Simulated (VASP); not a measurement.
# GaAs (F-43m) in VASP: notebook, part 2 of 2

VASP 6.6.1.

## (3) Single point, LDA (20.67 Å³/atom)

This run uses another cell than the first one, of 20.67 Å³/atom.

INCAR

```
SYSTEM = GaAs
PREC     = Accurate       ! precision mode
ENCUT    = 500            ! plane-wave cutoff, eV
EDIFF    = 1E-6           ! SCF threshold, eV
ISMEAR   = 0              ! smearing method
SIGMA    = 0.02           ! smearing width, eV
LREAL    = .FALSE.        ! projectors in reciprocal space
LASPH    = .TRUE.         ! aspherical terms in the spheres
NELM     = 120            ! most SCF steps
ALGO     = Normal         ! electronic algorithm
ISIF     = 2              ! what is computed and relaxed
LWAVE    = .FALSE.        ! write WAVECAR
LCHARG   = .TRUE.         ! write CHGCAR
LELF     = .TRUE.         ! ELF
LVHAR    = .TRUE.       
NBANDS   = 16             ! bands
GGA_COMPAT= .FALSE.
```

KPOINTS

```
regular mesh
0
G
  12 12 12
  0 0 0
```

POSCAR

```
GaAs
1.0
    0.0000000000      2.7444934185      2.7444934185
    2.7444934185      0.0000000000      2.7444934185
    2.7444934185      2.7444934185      0.0000000000
Ga As
1 1
Direct
    0.0000000000      0.0000000000      0.0000000000
    0.7500000000      0.7500000000      0.7500000000
```

Potentials or basis: VASP PAW LDA potentials, release 64 (Ga_d, As).

The run is started by

```sh
$ cat potpaw_LDA.64/Ga_d/POTCAR potpaw_LDA.64/As/POTCAR > POTCAR
$ mpirun -np 1 vasp_std > vasp.out
```

OUTCAR:

```text
SYSTEM = GaAs
   PREC = Accurate
   ENCUT = 500
   EDIFF = 1E-6
   ISMEAR = 0
   LREAL = .FALSE.
   LASPH = .TRUE.
   NELM = 120
   ISIF = 2

 ion  position               nearest neighbor table
   1  0.000  0.000  0.000-   2 2.38   2 2.38   2 2.38   2 2.38
   2  0.750  0.750  0.750-   1 2.38   1 2.38   1 2.38   1 2.38

  LATTYP: Found a face centered cubic cell.
 ALAT       =     5.4889868370

  Lattice vectors:

 A1 = (   0.0000000000,   2.7444934185,   2.7444934185)
 A2 = (   2.7444934185,   0.0000000000,   2.7444934185)
 A3 = (   2.7444934185,   2.7444934185,   0.0000000000)

[... 640 lines left out ...]

  FORCE on cell =-STRESS in cart. coord.  units (eV):
  Direction    XX          YY          ZZ          XY          YZ          ZX
  --------------------------------------------------------------------------------------
  -------------------------------------------------------------------------------------
  Total        1.4748505      1.4748505      1.4748505      0.0000000     -0.0000000      0.0000000
  in kB       57.1533913     57.1533913     57.1533913      0.0000000     -0.0000000      0.0000000
  external PRESSURE =      57.1533913 kB  Pullay stress =       0.0000000 kB

 VOLUME and BASIS-vectors are now :
 -----------------------------------------------------------------------------
  energy-cutoff  :      500.00
  volume of cell :       41.34
      direct lattice vectors                 reciprocal lattice vectors
     0.000000000  2.744493418  2.744493418    -0.182182984  0.182182984  0.182182984
     2.744493418  0.000000000  2.744493418     0.182182984 -0.182182984  0.182182984
     2.744493418  2.744493418  0.000000000     0.182182984  0.182182984 -0.182182984

 POSITION                                       TOTAL-FORCE (eV/Angst)
 -----------------------------------------------------------------------------------
      0.00000      0.00000      0.00000         0.000000      0.000000      0.000000
      4.11674      4.11674      4.11674        -0.000000     -0.000000     -0.000000
 -----------------------------------------------------------------------------------
    total drift:                               -0.000001     -0.000001     -0.000001

  FREE ENERGIE OF THE ION-ELECTRON SYSTEM (eV)
  ---------------------------------------------------
  free  energy   TOTEN  =        -9.5946242762 eV

  energy  without entropy=       -9.5946242762  energy(sigma->0) =       -9.59462428
```

stdout:

```text
POSCAR found type information on POSCAR GaAs
 POSCAR found :  2 types and       2 ions
 scaLAPACK will be used
 LDA part: xc-table for (Slater(with rela. corr.)+CA(PZ))
 , standard interpolation
 POSCAR, INCAR and KPOINTS ok, starting setup
 FFT: planning ... GRIDC
 FFT: planning ... GRID_SOFT
 FFT: planning ... GRID
 WAVECAR not read
 entering main loop
```

Wall time 30 s (1 thread of Intel Xeon (Emerald Rapids), shared host); peak memory 0.17 GiB.

Results:

```
Free energy            : -9.5946 eV
Pressure               : 5.7 GPa
Band gap on the k mesh : 1.02 eV
```

Caveat: the cell stands under pressure.

## (4) Single point, LDA (21.33 Å³/atom)

This run uses another cell than the first one, of 21.33 Å³/atom.

INCAR

```
SYSTEM = GaAs
PREC = Accurate
ENCUT = 500
EDIFF = 1E-6
ISMEAR = 0
SIGMA = 0.02
LREAL = .FALSE.
LASPH = .TRUE.
NELM = 120
ALGO = Normal
ISIF = 2
LWAVE = .FALSE.
LCHARG = .FALSE.
NBANDS = 16
GGA_COMPAT = .FALSE.
```

KPOINTS is that of step 3.

POSCAR

```
GaAs
1.0
    0.0000000000      2.7733849461      2.7733849461
    2.7733849461      0.0000000000      2.7733849461
    2.7733849461      2.7733849461      0.0000000000
Ga As
1 1
Direct
    0.0000000000      0.0000000000      0.0000000000
    0.7500000000      0.7500000000      0.7500000000
```

Potentials or basis: VASP PAW LDA potentials, release 64 (Ga_d, As).

The run is started by

```sh
$ cat potpaw_LDA.64/Ga_d/POTCAR potpaw_LDA.64/As/POTCAR > POTCAR
$ mpirun -np 1 vasp_std > vasp.out
```

OUTCAR:

```text
SYSTEM = GaAs
   PREC = Accurate
   ENCUT = 500
   EDIFF = 1E-6
   ISMEAR = 0
   LREAL = .FALSE.
   LASPH = .TRUE.
   NELM = 120
   ISIF = 2

 ion  position               nearest neighbor table
   1  0.000  0.000  0.000-   2 2.40   2 2.40   2 2.40   2 2.40
   2  0.750  0.750  0.750-   1 2.40   1 2.40   1 2.40   1 2.40

  LATTYP: Found a face centered cubic cell.
 ALAT       =     5.5467698922

  Lattice vectors:

 A1 = (   0.0000000000,   2.7733849461,   2.7733849461)
 A2 = (   2.7733849461,   0.0000000000,   2.7733849461)
 A3 = (   2.7733849461,   2.7733849461,   0.0000000000)

[... 641 lines left out ...]

  FORCE on cell =-STRESS in cart. coord.  units (eV):
  Direction    XX          YY          ZZ          XY          YZ          ZX
  --------------------------------------------------------------------------------------
  -------------------------------------------------------------------------------------
  Total        0.7427678      0.7427678      0.7427678      0.0000000      0.0000000      0.0000000
  in kB       27.8935129     27.8935129     27.8935129      0.0000000      0.0000000      0.0000000
  external PRESSURE =      27.8935129 kB  Pullay stress =       0.0000000 kB

 VOLUME and BASIS-vectors are now :
 -----------------------------------------------------------------------------
  energy-cutoff  :      500.00
  volume of cell :       42.66
      direct lattice vectors                 reciprocal lattice vectors
     0.000000000  2.773384946  2.773384946    -0.180285106  0.180285106  0.180285106
     2.773384946  0.000000000  2.773384946     0.180285106 -0.180285106  0.180285106
     2.773384946  2.773384946  0.000000000     0.180285106  0.180285106 -0.180285106

 POSITION                                       TOTAL-FORCE (eV/Angst)
 -----------------------------------------------------------------------------------
      0.00000      0.00000      0.00000        -0.000000     -0.000000     -0.000000
      4.16008      4.16008      4.16008         0.000000      0.000000      0.000000
 -----------------------------------------------------------------------------------
    total drift:                                0.000000      0.000000      0.000000

  FREE ENERGIE OF THE ION-ELECTRON SYSTEM (eV)
  ---------------------------------------------------
  free  energy   TOTEN  =        -9.6293957482 eV

  energy  without entropy=       -9.6293957482  energy(sigma->0) =       -9.62939575
```

OSZICAR:

```text
N       E                     dE             d eps       ncg     rms          rms(c)
DAV:   1     0.828865692102E+02    0.82887E+02   -0.88313E+03  2368   0.154E+03
DAV:   2    -0.325742877261E+01   -0.86144E+02   -0.82152E+02  2648   0.313E+02
DAV:   3    -0.977766518540E+01   -0.65202E+01   -0.64989E+01  2800   0.666E+01
DAV:   4    -0.987434598455E+01   -0.96681E-01   -0.96668E-01  2856   0.890E+00
DAV:   5    -0.987569164852E+01   -0.13457E-02   -0.13456E-02  2904   0.957E-01    0.319E+00
DAV:   6    -0.967842189131E+01    0.19727E+00   -0.22049E-01  3528   0.861E+00    0.188E+00
DAV:   7    -0.963253945650E+01    0.45882E-01   -0.70252E-02  3288   0.202E+00    0.528E-01
DAV:   8    -0.962942929285E+01    0.31102E-02   -0.94548E-03  2816   0.107E+00    0.125E-01
DAV:   9    -0.962938751611E+01    0.41777E-04   -0.70131E-04  2888   0.310E-01    0.395E-02
DAV:  10    -0.962939122144E+01   -0.37053E-05   -0.45245E-05  3528   0.802E-02    0.208E-02
DAV:  11    -0.962939590302E+01   -0.46816E-05   -0.73628E-06  2680   0.410E-02    0.319E-03
DAV:  12    -0.962939574816E+01    0.15486E-06   -0.53847E-07  1904   0.118E-02
   1 F= -.96293957E+01 E0= -.96293957E+01  d E =-.207722E-22
```

Run time: 38 s. Hardware: 1 thread of Intel Xeon 8481C, shared host; peak memory 0.18 GiB.

What came out:

```yaml
Free_energy: -9.6294 eV
Pressure: 2.8 GPa
Band_gap_on_the_k_mesh: 0.77 eV
```

Levels at points of the mesh, in eV from the valence-band top:
```
           k point  band 6  band 7  band 8  band 9  band 10  band 11  band 12  band 13
(0.00, 0.00, 0.00)  -13.19    0.00    0.00    0.00     0.77     3.69     3.69     3.69
(0.50, 0.00, 0.00)  -11.24   -7.02   -1.24   -1.24     1.03     4.60     4.60     7.62
(0.50, 0.50, 0.00)  -10.43   -7.15   -2.90   -2.90     1.23     1.52    10.50    10.50
```

Caveat: semilocal functionals underestimate gaps, and a narrow one can read as zero.

## (5) Single point, LDA

This run uses another cell than the first one, of 21.99 Å³/atom.

INCAR

```
ALGO = Normal
EDIFF = 1E-6
ENCUT = 500
GGA_COMPAT = F
ISIF = 2
ISMEAR = 0
LASPH = T
LCHARG = F
LREAL = F
LWAVE = F
NBANDS = 16
NELM = 120
PREC = Accurate
SIGMA = 0.1
```

KPOINTS

```
k-points
0
Gamma
  12 12 12
```

POSCAR

```
GaAs
1.0
    0.0000000000      2.8016867472      2.8016867472
    2.8016867472      0.0000000000      2.8016867472
    2.8016867472      2.8016867472      0.0000000000
Ga As
1 1
Direct
    0.0000000000      0.0000000000      0.0000000000
    0.7500000000      0.7500000000      0.7500000000
```

The run is started by

```sh
$ cat potpaw_LDA.64/Ga_d/POTCAR potpaw_LDA.64/As/POTCAR > POTCAR
$ mpirun -np 1 vasp_std > vasp.out
```

It took 24 s on 1 thread of Intel Xeon 8481C, shared host; peak memory 0.18 GiB.

It converged, with:

- Free energy: -9.6420 eV
- Pressure: 0.3 GPa
- Band gap on the k mesh: 0.54 eV

Levels at points of the mesh, in eV from the valence-band top:
| k point | band 6 | band 7 | band 8 | band 9 | band 10 | band 11 | band 12 | band 13 |
| --- | --- | --- | --- | --- | --- | --- | --- | --- |
| (0.00, 0.00, 0.00) | -12.96 | 0.00 | 0.00 | 0.00 | 0.54 | 3.68 | 3.68 | 3.68 |
| (0.50, 0.00, 0.00) | -11.11 | -6.84 | -1.19 | -1.19 | 0.94 | 4.59 | 4.59 | 7.59 |
| (0.50, 0.50, 0.00) | -10.34 | -7.00 | -2.79 | -2.79 | 1.29 | 1.54 | 10.26 | 10.26 |

Caveat: semilocal functionals underestimate gaps, and a narrow one can read as zero. A k mesh can miss the band edges.

## (6) Summary

| task | cell | smearing | gap on the mesh (eV) | pressure (GPa) |
| --- | --- | --- | --- | --- |
| relaxation of cell and atoms | relaxed from a = 4.066 Å, angles 60.0°, 2 atoms | gaussian 0.1 eV | 0.50 | 0.0 |
| single point | a = 3.881 Å, angles 60.0°, 2 atoms | gaussian 0.02 eV | 1.02 | 5.7 |
| single point | a = 3.922 Å, angles 60.0°, 2 atoms | gaussian 0.02 eV | 0.77 | 2.8 |
| single point | a = 3.962 Å, angles 60.0°, 2 atoms | gaussian 0.1 eV | 0.54 | 0.3 |

Alike in all rows: level LDA; potentials or basis VASP PAW LDA potentials, release 64 (Ga_d, As); no spin polarisation; k mesh 12 × 12 × 12; cutoff (eV) 500.

Caveats: semilocal functionals underestimate gaps, and a narrow one can read as zero (at least some runs); the cell stands under pressure (at least some runs).

Absolute energies hang on the potentials; compare differences alone.
